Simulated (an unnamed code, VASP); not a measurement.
## One calculation of HfTe2H, two programs

Contents of INCAR:

```
SYSTEM = HfTe2H
PREC = Accurate ; ENCUT = 400
EDIFF = 1E-6 ; ISMEAR = 0
SIGMA = 0.05 ; LREAL = .False.
LASPH = .True. ; NELM = 200
ALGO = Normal ; ISIF = 2
LWAVE = .False. ; LCHARG = .True.
ISPIN = 2 ; MAGMOM = 0 0 0 1
LORBIT = 11 ; LMAXMIX = 4
LDIPOL = .True. ; IDIPOL = 3
DIPOL = 0.5 0.5 0.332 ; GGA = PE
IVDW = 12 ; LELF = .True.
LVHAR = .True. ; LVACPOTAV = .True.
NBANDS = 24 ; GGA_COMPAT = .False.
NELMDL = -8
```

File KPOINTS:

```
regular mesh
0
Gamma
  9 9 1
  0 0 0
```

Contents of POSCAR:

```
HfTe2H
1.0
    3.8655174098      0.0000000000      0.0000000000
   -1.9327587049      3.3476362757      0.0000000000
    0.0000000000      0.0000000000     20.7091257610
Hf Te H
1 2 1
Direct
    0.0000000000      0.0000000000      0.2827044921
    0.3333333333      0.6666666667      0.3722574217
    0.3333333333      0.6666666667      0.1931515626
    1.0000000000      1.0000000000      0.4784907811
```

Input for the unnamed code:

```yaml
crystal:
  lattice:
    - [3.8655174098, 0.0, 0.0]
    - [-1.9327587049, 3.3476362757, 0.0]
    - [0.0, 0.0, 20.709125761]
  atoms:
    - { symbol: Hf, position: [0.0, 0.0, 0.2827044921] }
    - { symbol: Te, position: [0.3333333333, 0.6666666667, 0.3722574217] }
    - { symbol: Te, position: [0.3333333333, 0.6666666667, 0.1931515626] }
    - { symbol: H, position: [1.0, 1.0, 0.4784907811], spin: 1.0 }
basis:
  ecutwfc: 420
kpoints:
  mp_grid: { grid: [9, 9, 1] }
hamiltonian:
  xc: pbe
  pseudopotentials: { kind: paw, paw: { folder: soft_1 } }
  dispersion: d3bj
scf:
  occupations: { method: gaussian, width: 0.05 }
output:
  forces: true
  eigenvalues: true
  populations: true
magnetization:
  spin_polarized: true
efield:
  axis: 3
  dipole_correction: true
  ramp_width: 0.04
```

Alike in both runs: task single point; functional PBE; dispersion D3(BJ); k mesh 9 × 9 × 1; occupations gaussian, width 0.05 eV; collinear spin.

```csv
,VASP,unnamed code
version,VASP 6.6.1,unnamed code
potentials or method,"VASP PAW PBE potentials, release 64 (Hf_pv, Te, H), cutoff 400 eV","scalar-relativistic, plane waves, PAW"
valence electrons in the cell,23,59
```

|  | VASP | unnamed code | unnamed code less VASP |
| --- | --- | --- | --- |
| gap on the k mesh at the Fermi level (eV) | 0.24 | 0.23 | -0.005 |
| least direct gap on the mesh (eV) | 0.66 | 0.65 | -0.003 |
| rms of the force components (eV/Å) | 0.025 | 0.027 | +0.0012 |
| net moment per atom (μB) | 0.25 | 0.25 | 0.000 |
| size of the moment on the site where the two differ most (μB) | 0.36 | 0.83 | +0.468 |

Site moments also hang on the region over which each program counts them. Atom by atom the forces differ by 0.007 eV/Å (rms over components). VASP's potentials hold 23 valence electrons a cell and the unnamed code's 59, so a difference there can come from the potentials and not from the codes. The unnamed code's warnings: stability check not made.

Neither program's run includes spin-orbit coupling.

How long it took:

- unnamed code: 36 s of wall time on 1 thread of an Arm Neoverse V1, started by `dft run input.yaml --threads 1 --pin off --max-ram 3072MiB --backend cpu --events-out ev --progress --plain --runs-dir out`.

Each time is that of a single run on a host shared with other jobs, which can slow it. A time includes anything else that the run computed. The unnamed code was a development build.
